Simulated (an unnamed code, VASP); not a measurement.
# Two plane-wave programs on Ge2H

```
Ge H
1.0
     4.02269    0.00000    0.00000
    -2.01134    3.48375    0.00000
     0.00000    0.00000   17.68426
Ge H
2 1
Direct
  0.33333 0.66667 0.26488
  0.66667 0.33333 0.22619
  0.11111 0.88889 0.33161
```

Alike in both runs: task single point; functional PBE; dispersion D3(BJ); k mesh 9 × 9 × 1; occupations gaussian, width 0.1 eV; collinear spin.

|  | VASP | unnamed code |
| --- | --- | --- |
| version | VASP 6.6.1 | unnamed code |
| potentials or method | VASP PAW PBE potentials, release 64 (Ge_d, H) | scalar-relativistic, plane waves, PAW |
| plane-wave cutoff (eV) | 520 | 420 |
| valence electrons in the cell | 29 | 29 |

|  | VASP | unnamed code | unnamed code less VASP |
| --- | --- | --- | --- |
| gap on the k mesh at the Fermi level (eV) | none | none | - |
| rms of the force components (eV/Å) | 0.733 | 0.734 | +0.0013 |
| net moment per atom (μB) | 0.00 | 0.00 | 0.000 |
| work function, face that differs most (eV) | 4.08 | 4.08 | 0.000 |

Atom by atom the forces differ by 0.001 eV/Å (rms over components). A gap of «none» marks a metal or a gap that the smearing closes. The unnamed code's warnings: seeded moment not kept.

Cost of the runs:

- unnamed code: 51 s of wall time on 1 thread of an Arm Neoverse V2, started by `dft run input.yaml --threads 1 --pin off --max-ram 3072MiB --backend cpu --events-out ev --progress --plain --runs-dir out`.

Each time is that of a single run on a host shared with other jobs, which can slow it. A run may also have computed things that aren't shown. The unnamed code was a development build.
